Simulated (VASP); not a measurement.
Write the native input for VASP 6.6.1 that does the following.

```yaml
Task: single point
Functional: PBE
Potentials_or_basis: VASP PAW PBE potentials, release 64 (Er, B, Rh_pv)
Cutoff: 690 eV
k_mesh: 6 × 6 × 4
Occupations: gaussian, width 0.1 eV
Spin: no spin polarisation
Dipole_correction: no
Second_try: not_converged
Further_INCAR_settings: ALGO = All; EDIFF = 1e-06; NBANDS = 27
```

The structure of ErBRh lies in POSCAR:

```
ErBRh
1.0
    3.6248019300      0.0000000000      0.0000000000
   -1.8124009700      3.1391705600      0.0000000000
    0.0000000000      0.0000000000      3.9934172100
Er B Rh
1 1 1
Direct
    0.6666666700      0.3333333300      0.0000000000
    0.0000000000      0.0000000000      0.5000000000
    0.3333333300      0.6666666700      0.5000000000
```

The cell was generated, and may not be a known phase.

One way to write it, as run:

INCAR

```
PREC     = Accurate       # precision mode
ENCUT    = 690            # plane-wave cutoff, eV
EDIFF    = 1E-6           # SCF threshold, eV
ISMEAR   = 0              # smearing method
SIGMA    = 0.1            # smearing width, eV
LREAL    = F              # projectors in reciprocal space
LASPH    = T              # aspherical terms in the spheres
NELM     = 300            # most SCF steps
ALGO     = All            # electronic algorithm
ISIF     = 2              # what is computed and relaxed
LWAVE    = F              # write WAVECAR
LCHARG   = F              # write CHGCAR
GGA      = PE             # functional
NBANDS   = 27             # bands
GGA_COMPAT= F            
LMAXMIX  = 6              # l up to which the mixer works
ISEARCH  = 1            
KPAR     = 4
```

KPOINTS

```
Automatic mesh
0
Gamma
  6 6 4
```

Potentials or basis: VASP PAW PBE potentials, release 64 (Er, B, Rh_pv).

The run is started by

```sh
$ cat potpaw_PBE.64/Er/POTCAR potpaw_PBE.64/B/POTCAR potpaw_PBE.64/Rh_pv/POTCAR > POTCAR
$ mpirun -np 4 vasp_std > vasp.out
```

Results of the run:

The pressure is 8.3 GPa. The band gap on the k mesh is zero (bands 20 and 21 overlap by 0.08 eV).

Caveat: the k points lie up to 0.39 Å⁻¹ apart; spin-orbit coupling is left out, which moves the levels of the heavy elements; semilocal functionals describe open f shells poorly, which spoils levels, moments and volumes.

It took 110 s on 4 MPI ranks on Intel(R) Xeon(R) Platinum 8559C (Emerald Rapids), on a shared host, peak memory 0.25 GiB a rank.
